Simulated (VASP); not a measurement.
Wanted: the native input for a VASP 6.6.1 run.

```yaml
Task: single point
Functional: PBEsol
Potentials_or_basis: VASP PAW PBE potentials, release 64 (Ni_sv_GW, O)
Cutoff: 700 eV
k_mesh: 12 × 12 × 6
Occupations: gaussian, width 0.05 eV
Spin: no spin polarisation
Dipole_correction: no
Further_INCAR_settings: ALGO = Normal; EDIFF = 1e-06; NBANDS = 22
```

The structure of NiO2 lies in POSCAR:

```
NiO2
1.0
    2.7478231521      0.0000000000      0.0000000000
   -1.3739115761      2.3796846548      0.0000000000
    0.0000000000      0.0000000000      5.1043562873
Ni O
1 2
Direct
    0.0000000000      0.0000000000      0.5000000000
    0.6666666667      0.3333333333      0.6373845568
    0.3333333333      0.6666666667      0.3626154432
```

This cell differs from its parent crystal: atoms shifted along a free coordinate, c/a of the conventional cell at fixed volume 1.8576.

The input as run:

INCAR

```
SYSTEM = NiO2
  ALGO = Normal
  EDIFF = 1E-6
  ENCUT = 700
  GGA = PS
  GGA_COMPAT = .FALSE.
  ISIF = 2
  ISMEAR = 0
  LASPH = .TRUE.
  LCHARG = .FALSE.
  LREAL = .FALSE.
  LWAVE = .FALSE.
  NBANDS = 22
  NELM = 120
  PREC = Accurate
  SIGMA = 0.05
```

KPOINTS

```
k-points
0
G
  12 12 6
  0 0 0
```

Potentials or basis: VASP PAW PBE potentials, release 64 (Ni_sv_GW, O).

The run is started by

```sh
$ cat potpaw_PBE.64/Ni_sv_GW/POTCAR potpaw_PBE.64/O/POTCAR > POTCAR
$ mpirun -np 1 vasp_std > vasp.out
```

It gave:

The pressure is 50.0 GPa, the largest force is 6.045 eV/Å and the band gap on the k mesh is 0.97 eV (least direct gap 1.59 eV).

Caveat: the stress differs along the axes, from 40 to 55 GPa; the PAW data sets were made with another functional, which shifts forces and pressure a little; the run has no spin polarisation.

It took 100 s on 1 thread of Intel(R) Xeon(R) Platinum 8259CL CPU @ 2.50GHz (Skylake/Cascade Lake), with other jobs on the host, peak memory 0.27 GiB.
